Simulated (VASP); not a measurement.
The system is MgNb2O4.

```
Mg Nb O
1.0
     4.16627    0.00000    0.00000
    -2.08313    3.60809    0.00000
     0.00000    0.00000    6.59804
Mg Nb O
1 2 4
Direct
  0.66667 0.33333 0.50000
  0.33333 0.66667 0.50000
  0.33333 0.66667 0.00000
  0.66667 0.33333 0.83176
  0.66667 0.33333 0.16824
  0.00000 0.00000 0.08569
  0.00000 0.00000 0.91431
```

The cell was generated, and may not be a known phase.

| Item | Value |
| --- | --- |
| Program | VASP 6.6.1 |
| Task | relaxation of cell and atoms |
| Functional | PBE |
| Potentials or basis | VASP PAW PBE potentials, release 64 (Mg, Nb_sv, O) |
| Cutoff | 600 eV |
| k mesh | 3 × 3 × 2 |
| Occupations | gaussian, width 0.15 eV |
| Spin | no spin polarisation |

At the start: pressure 6.2 GPa; volume 14.17 Å³/atom.

Task: How do energy, volume and symmetry change on relaxing?

Result: Over 19 steps the energy falls by 420.8 meV/atom and the volume is 12.94 Å³/atom (-8.7 %); space group P-6m2 (No. 187, to 0.1 Å) before and after.

The path:
| step | energy change (eV) | largest force (eV/Å) | pressure (GPa) | volume (Å³) |
| --- | --- | --- | --- | --- |
| 1 | 0.0000 | 19.2871 | 6.20 | 99.18 |
| 2 | 0.3159 | 0.6979 | -19.02 | 106.96 |
| 3 | 0.2808 | 0.5792 | -18.93 | 106.72 |
| 4 | 0.2361 | 0.4588 | -18.83 | 106.45 |
| 5 | -0.5305 | 1.1799 | -15.96 | 102.84 |
| 6 | -1.4245 | 2.6557 | -12.34 | 101.01 |
| 7 | -1.9961 | 1.6132 | -8.87 | 100.10 |
| 8 | -1.9835 | 1.7778 | -6.48 | 99.73 |
| 9 | -2.0180 | 1.6358 | -8.01 | 99.95 |
| 10 | -2.0184 | 1.6390 | -7.86 | 99.93 |
| 11 | -2.7120 | 1.4517 | -1.51 | 91.97 |
| 12 | -2.8342 | 1.3272 | 4.45 | 87.58 |
| 13 | -2.8270 | 1.1910 | 2.05 | 87.91 |
| 14 | -2.9042 | 0.2471 | 2.98 | 87.73 |
| 15 | -2.9358 | 0.2903 | -0.16 | 90.16 |
| 16 | -2.9363 | 0.2975 | -0.58 | 90.51 |
| 17 | -2.9415 | 0.2996 | 0.05 | 90.68 |
| 18 | -2.9423 | 0.1457 | -0.12 | 90.64 |
| 19 | -2.9453 | 0.0299 | -0.08 | 90.59 |

Final structure:
```
Mg Nb O
1.0
     4.12187    0.00000    0.00000
    -2.06093    3.56964    0.00000
     0.00000    0.00000    6.15665
Mg Nb O
1 2 4
Direct
  0.66667 0.33333 0.50000
  0.33333 0.66667 0.50000
  0.33333 0.66667 0.00000
  0.66667 0.33333 0.80372
  0.66667 0.33333 0.19628
  0.00000 0.00000 0.11717
  0.00000 0.00000 0.88283
```

Caveat: the k points lie up to 0.59 Å⁻¹ apart in the final cell, too coarse for converged energies and pressures of a metal; the standard files for N, O and F lose accuracy on very short bonds.

Run time: the PBE cell relaxation behind this (7 atoms in its input) needed 9.6 min of wall time on one MPI rank of Intel Xeon (Emerald Rapids). Launch command: `mpirun -np 1 vasp_std > vasp.out`. The host was shared with other jobs.
